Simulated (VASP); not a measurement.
K, 2 atoms in the cell. The structure is hexagonal, space group P6_3/mmc (No. 194). The conventional cell has a = 4.660 Å, b = 4.660 Å, c = 7.588 Å, α = 90.00°, β = 90.00°, γ = 120.00°. This isn't the form of K at room conditions, which is bcc.

- Program: VASP 6.6.1
- Task: single point
- Functional: PBEsol
- Potentials or basis: VASP PAW PBE potentials, release 64 (K_sv)
- Cutoff: 520 eV
- k mesh: 12 × 12 × 6
- Occupations: gaussian, width 0.1 eV
- Spin: no spin polarisation
- Dipole correction: no
- Further INCAR settings: ALGO = Fast; EDIFF = 1e-06; NBANDS = 16

Potentials or basis: VASP PAW PBE potentials, release 64 (K_sv).

Command:

```sh
$ cat potpaw_PBE.64/K_sv/POTCAR > POTCAR
$ mpirun -np 1 vasp_std > vasp.out
```

Hardware: 1 thread of Intel(R) Xeon(R) 6975P-C (Granite Rapids), with other jobs on the host.

Q: How long does it take, and how much memory?

A: It took 70 s on 1 thread of Intel(R) Xeon(R) 6975P-C (Granite Rapids), with other jobs on the host, peak memory 0.32 GiB. Counts: scf iterations 12, k points 76.
